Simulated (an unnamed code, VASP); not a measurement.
SiGeH2: VASP beside the unnamed code

```
Si Ge H
1.0
     3.93426    0.00000    0.00000
    -1.96713    3.40716    0.00000
     0.00000    0.00000   31.10520
Si Ge H
1 1 2
Direct
  0.33333 0.66667 0.33265
  0.66667 0.33333 0.30942
  0.33333 0.66667 0.38057
  0.66667 0.33333 0.26011
```

Alike in both runs: task single point; functional r2SCANh; k mesh 6 × 6 × 1; no spin polarisation.

```csv
,VASP,unnamed code
version,VASP 6.6.1,unnamed code
potentials or method,"VASP PAW PBE potentials, release 64 (Si, Ge_d, H)","plane waves, PAW"
plane-wave cutoff (eV),450,500
occupations,"gaussian, width 0.01 eV",fixed
valence electrons in the cell,20,20
```

```csv
,VASP,unnamed code,unnamed code less VASP
gap on the k mesh at the Fermi level (eV),2.76,2.75,-0.005
rms of the force components (eV/Å),0.023,0.017,-0.0066
```

VASP's potentials were made for PBE, not for r2SCANh. Atom by atom the forces differ by 0.014 eV/Å (rms over components). The unnamed code's warnings: stress exchange threshold loose, stress scf threshold loose, xc potential rough in thin density.

Cost of the runs:

- unnamed code: 95 s of wall time on 4 threads of an Arm Neoverse V1, started by `dft run input.yaml --threads 4 --pin off --max-ram 5529MiB --backend cpu --events-out ev --progress --plain --runs-dir out`.

Each time is that of a single run on a shared host, so it is rough. A time includes anything else that the run computed. The unnamed code was a development build.
